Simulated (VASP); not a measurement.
# HfB2 (P6/mmm) in VASP: single point with PBE

Aim: the single point of HfB2 with PBE.

Program: VASP 6.6.1. These are calculated values, not measurements. Logs are shortened: lines on timing, memory, paths and dates and some standing lists are left out, and cuts for length are marked.

## 1. The cell of the first run

Symmetry: P6/mmm, No. 191, hexagonal system. Conventional cell: a = 3.145 Å, b = 3.145 Å, c = 3.487 Å, α = 90.00°, β = 90.00°, γ = 120.00°. Within 3.3 Å of Hf (site symmetry 6/mmm) lie 12 B at 2.52 Å and 6 Hf at 3.15 Å. Within 2.4 Å of B (site symmetry -6m2) lie 3 B at 1.82 Å.

## 2. Single point, PBE

File INCAR:

```
ALGO     = Normal         # electronic algorithm
EDIFF    = 1E-6           # SCF threshold, eV
ENCUT    = 500            # plane-wave cutoff, eV
GGA      = PE             # functional
GGA_COMPAT= False        
ISIF     = 2              # what is computed and relaxed
ISMEAR   = 0              # smearing method
LASPH    = True           # aspherical terms in the spheres
LCHARG   = True           # write CHGCAR
LELF     = True           # ELF
LREAL    = False          # projectors in reciprocal space
LVHAR    = True         
LWAVE    = False          # write WAVECAR
NBANDS   = 15             # bands
NELM     = 120            # most SCF steps
PREC     = Accurate       # precision mode
SIGMA    = 0.1            # smearing width, eV
```

File KPOINTS:

```
k-points
0
Gamma
  15 15 12
```

File POSCAR:

```
HfB2
1.0
    3.1450431864      0.0000000000      0.0000000000
   -1.5725215932      2.7236872955      0.0000000000
    0.0000000000      0.0000000000      3.4874297511
Hf B
1 2
Direct
    0.0000000000      0.0000000000      0.0000000000
    0.3333333333      0.6666666667      0.5000000000
    0.6666666667      0.3333333333      0.5000000000
```

Potentials or basis: VASP PAW PBE potentials, release 64 (Hf_pv, B).

On the command line:

```bash
cat potpaw_PBE.64/Hf_pv/POTCAR potpaw_PBE.64/B/POTCAR > POTCAR
mpirun -np 1 vasp_std > vasp.out
```

OUTCAR:

```text
EDIFF = 1E-6
   ENCUT = 500
   GGA = PE
   ISIF = 2
   ISMEAR = 0
   LASPH = True
   LREAL = False
   NELM = 120
   PREC = Accurate

 ion  position               nearest neighbor table
   1  0.000  0.000  0.000-   2 2.52   3 2.52   2 2.52   3 2.52   3 2.52   3 2.52   2 2.52   2 2.52
                             3 2.52   3 2.52   2 2.52   2 2.52
   2  0.333  0.667  0.500-   3 1.82   3 1.82   3 1.82   1 2.52   1 2.52   1 2.52   1 2.52   1 2.52
                             1 2.52
   3  0.667  0.333  0.500-   2 1.82   2 1.82   2 1.82   1 2.52   1 2.52   1 2.52   1 2.52   1 2.52
                             1 2.52

  LATTYP: Found a hexagonal cell.
 ALAT       =     3.1450431864
 C/A-ratio  =     1.1088654573

  Lattice vectors:

 A1 = (   3.1450431864,   0.0000000000,   0.0000000000)
 A2 = (  -1.5725215932,   2.7236872955,   0.0000000000)
 A3 = (   0.0000000000,   0.0000000000,   3.4874297511)

Analysis of symmetry for initial positions (statically):
=====================================================================
 Subroutine PRICEL returns:
 Original cell was already a primitive cell.

 Routine SETGRP: Setting up the symmetry group for a
 hexagonal supercell.

 Subroutine GETGRP returns: Found 24 space group operations
 (whereof 24 operations were pure point group operations)
 out of a pool of 24 trial point group operations.

The static configuration has the point symmetry D_6h.

Analysis of symmetry for dynamics (positions and initial velocities):
=====================================================================
 Subroutine PRICEL returns:
 Original cell was already a primitive cell.

 Routine SETGRP: Setting up the symmetry group for a
 hexagonal supercell.

 Subroutine GETGRP returns: Found 24 space group operations
 (whereof 24 operations were pure point group operations)
 out of a pool of 24 trial point group operations.

The dynamic configuration has the point symmetry D_6h.

 Subroutine INISYM returns: Found 24 space group operations
 (whereof 24 operations are pure point group operations),
 and found     1 'primitive' translations

----------------------------------------------------------------------------------------

                                     Primitive cell

  volume of cell :      29.8737

  direct lattice vectors                    reciprocal lattice vectors
     3.145043186  0.000000000  0.000000000     0.317960658  0.183574671  0.000000000
    -1.572521593  2.723687295  0.000000000     0.000000000  0.367149343  0.000000000
[... 101 lines left out ...]
   EFERMI =   0.00;   METHOD = LEGACY
   ISMEAR =     0;   SIGMA  =   0.10  broadening in eV -4-tet -1-fermi 0-gaus
   EFERMI_NEDOS =   21; number of points for ismear=-14 and -15
   IALGO  =     38    algorithm
   IMIX   =      4    mixing-type and parameters
     AMIX     =   0.40;   BMIX     =  1.00
     AMIX_MAG =   1.60;   BMIX_MAG =  1.00
  volume/ion in A,a.u.               =       9.96        67.20
  Fermi-wavevector in a.u.,A,eV,Ry     =   1.329490  2.512372 24.048889  1.767543
  Thomas-Fermi vector in A             =   2.458648
   LORBIT       =      0    0 simple, 1 ext, 2 COOP (PROOUT), +10 PAW based schemes
   GGA     = PE    functional components
   LHFCALC =     F    Hartree Fock is set to
   AEXX    =    0.0000 exact exchange contribution
   IVDW    =     0    specifies the selected vdW correction
   LEPSILON=     F    determine dielectric tensor
   LRPA    =     F    only Hartree local field effects (RPA)
 non-spin polarized calculation
 Gauss-broadening in eV      SIGMA  =   0.10
  energy-cutoff  :      500.00
  volume of cell :       29.87
 maximum number of plane-waves:       776
 NGX is ok and might be reduce to    24
   NGX = 11   NGY = 11   NGZ = 13

 number of electron      15.9999997 magnetization

 Free energy of the ion-electron system (eV)
  ---------------------------------------------------
  ext. energy  EPLUGINS =         0.00000000
  ---------------------------------------------------
  free energy    TOTEN  =       -26.40122489 eV

  energy without entropy =      -26.40010835  energy(sigma->0) =      -26.40066662

 E-fermi :   7.6563     XC(G=0): -12.5716

 val. band max:        7.6102052574   @ k =   0.4000   0.1333   0.0000
 cond. band min:       7.6739194540   @ k =   0.0667   0.0667   0.4167
 fundamental gap:      0.0637141965
 Fermi energy:         7.6563194715

 k-point     1 :       0.0000    0.0000    0.0000
  band No.  band energies     occupation
      1     -23.0248      2.00000
      2     -22.5320      2.00000
      3     -22.5320      2.00000
      4      -6.0957      2.00000
      5       4.6361      2.00000
      6       4.7455      2.00000
      7       4.7455      2.00000
      8       4.8408      2.00000
      9      11.6279      0.00000
     10      11.6279      0.00000
     11      12.2562      0.00000
     12      12.2562      0.00000
     13      12.5900      0.00000
     14      12.6001      0.00000
[... 401 lines left out ...]
      2     -22.8843      2.00000
      3     -22.8725      2.00000
      4      -1.4413      2.00000
      5      -1.1515      2.00000
      6       1.5605      2.00000
      7       4.0689      2.00000
      8       6.5697      2.00000
      9       7.3910      1.99983
     10      10.5860      0.00000
     11      12.2342      0.00000
     12      14.4711      0.00000
     13      16.4284      0.00000
     14      17.6113      0.00000
     15      17.9843      0.00000

 [... further k-points ...]

------------------------ aborting loop because EDIFF is reached ----------------------------------------

  FORCE on cell =-STRESS in cart. coord.  units (eV):
  Direction    XX          YY          ZZ          XY          YZ          ZX
  --------------------------------------------------------------------------------------
  -------------------------------------------------------------------------------------
  Total       -0.0851763     -0.0851763     -0.0343422      0.0000000      0.0000000     -0.0000000
  in kB       -4.5681482     -4.5681482     -1.8418292      0.0000000      0.0000000     -0.0000000
  external PRESSURE =      -3.6593752 kB  Pullay stress =       0.0000000 kB

 VOLUME and BASIS-vectors are now :
 -----------------------------------------------------------------------------
  energy-cutoff  :      500.00
  volume of cell :       29.87
      direct lattice vectors                 reciprocal lattice vectors
     3.145043186  0.000000000  0.000000000     0.317960658  0.183574671  0.000000000
    -1.572521593  2.723687295  0.000000000     0.000000000  0.367149343  0.000000000
     0.000000000  0.000000000  3.487429751     0.000000000  0.000000000  0.286744127

 POSITION                                       TOTAL-FORCE (eV/Angst)
 -----------------------------------------------------------------------------------
      0.00000      0.00000      0.00000         0.000000      0.000000      0.000000
     -0.00000      1.81579      1.74371         0.000000     -0.000000      0.000000
      1.57252      0.90790      1.74371        -0.000000      0.000000      0.000000
 -----------------------------------------------------------------------------------
    total drift:                               -0.000000      0.000000      0.000000

  FREE ENERGIE OF THE ION-ELECTRON SYSTEM (eV)
  ---------------------------------------------------
  free  energy   TOTEN  =       -26.4012248865 eV

  energy  without entropy=      -26.4001083467  energy(sigma->0) =      -26.40066662
```

OSZICAR:

```text
N       E                     dE             d eps       ncg     rms          rms(c)
DAV:   1     0.277960528445E+02    0.27796E+02   -0.78108E+03  5670   0.981E+02
DAV:   2    -0.272466550215E+02   -0.55043E+02   -0.51531E+02  7520   0.218E+02
DAV:   3    -0.287663792024E+02   -0.15197E+01   -0.15104E+01  7406   0.264E+01
DAV:   4    -0.287727914734E+02   -0.64123E-02   -0.64088E-02  6713   0.211E+00
DAV:   5    -0.287728313116E+02   -0.39838E-04   -0.39838E-04  7392   0.146E-01    0.520E+01
DAV:   6    -0.265163502596E+02    0.22565E+01   -0.27653E+00  6832   0.120E+01    0.382E+01
DAV:   7    -0.264664415744E+02    0.49909E-01   -0.93744E-01  7245   0.705E+00    0.117E+01
DAV:   8    -0.264060303925E+02    0.60411E-01   -0.23503E-01  6678   0.366E+00    0.162E+00
DAV:   9    -0.264014440709E+02    0.45863E-02   -0.20014E-02  6608   0.114E+00    0.400E-01
DAV:  10    -0.264012184223E+02    0.22565E-03   -0.85676E-04  7098   0.245E-01    0.261E-01
DAV:  11    -0.264012275366E+02   -0.91143E-05   -0.59843E-05  6923   0.584E-02    0.106E-01
DAV:  12    -0.264012248390E+02    0.26975E-05   -0.33372E-06  6755   0.131E-02    0.968E-03
DAV:  13    -0.264012248865E+02   -0.47404E-07   -0.24754E-07  3262   0.415E-03
   1 F= -.26401225E+02 E0= -.26400667E+02  d E =-.111654E-02
```

stdout:

```text
POSCAR found type information on POSCAR HfB
 POSCAR found :  2 types and       3 ions
 scaLAPACK will be used
 LDA part: xc-table for (Slater+PW92), standard interpolation
 POSCAR, INCAR and KPOINTS ok, starting setup
 FFT: planning ... GRIDC
 FFT: planning ... GRID_SOFT
 FFT: planning ... GRID
 WAVECAR not read
 entering main loop
```

Run time: 63 s. Hardware: 1 thread of Intel Xeon (Emerald Rapids), shared host; peak memory 0.21 GiB.

What came out:

| Property | Result |
| --- | --- |
| Free energy | -26.4012 eV |
| Pressure | -0.4 GPa |
| Band gap on the k mesh | zero (bands 8 and 9 overlap by 1.03 eV) |

Caveat: spin-orbit coupling is left out, which moves the levels of the heavy elements.

The gap in the log of VASP goes by the Fermi energy; the results here count the filled bands.